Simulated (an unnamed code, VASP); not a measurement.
# B2SbP3 in VASP and in the unnamed code

```
B Sb P
1.0
     3.73689    0.00000    0.00000
    -1.86845    3.23624    0.00000
     0.00000    0.00000    9.07742
B Sb P
2 1 3
Direct
  0.33333 0.66667 0.67169
  0.66667 0.33333 0.32831
  0.00000 0.00000 0.00000
  0.00000 0.00000 0.50000
  0.33333 0.66667 0.15693
  0.66667 0.33333 0.84307
```

Change from the starting cell: species swapped into the In3SbTe2 type (P-3m1, No. 164).

Alike in both runs: task relaxation of cell and atoms; functional PBE; k mesh 6 × 6 × 2; occupations gaussian, width 0.1 eV; no spin polarisation.

|  | VASP | unnamed code |
| --- | --- | --- |
| version | VASP 6.6.1 | unnamed code |
| potentials or method | VASP PAW PBE potentials, release 64 (B, Sb, P), cutoff 600 eV | scalar-relativistic, plane waves, PAW |
| valence electrons in the cell | 26 | 36 |

The unnamed code gave:

```
gap on the k mesh at the Fermi level, each at its own relaxed structure (eV) : none
relaxed volume (Å³/atom)                                                     : 14.39
relaxed cell length with the largest relative difference (Å)                 : 9.860
```

Problem. Which values does VASP return?

Solution. gap on the k mesh at the Fermi level, each at its own relaxed structure (eV): none; relaxed volume (Å³/atom): 14.41; relaxed cell length with the largest relative difference (Å): 9.887.

A gap of «none» marks a metal or a gap that the smearing closes. VASP's potentials hold 26 valence electrons a cell and the unnamed code's 36, so a difference there can come from the potentials and not from the codes.

Spin-orbit coupling is off throughout. Noted on VASP's run: the volume moved by over 15 %.

Time and hardware:

|  | VASP | unnamed code |
| --- | --- | --- |
| wall time | not given | 53 s |
| run on | 1 core | 1 thread |
| processor | Intel Xeon 8259CL | Intel Xeon at 2.5 GHz (Skylake/Cascade Lake) |
| launch command | `mpirun -np 1 vasp_std > vasp.out` | `dft run input.yaml --threads 1 --pin off --max-ram 2560MiB --backend cpu --events-out ev --progress --plain --runs-dir out` |

Each time is that of a single run on a shared host, so it is rough. The unnamed code's time covers its whole relaxation, of 11 steps. The unnamed code was a development build. These times show the scale of the cost.
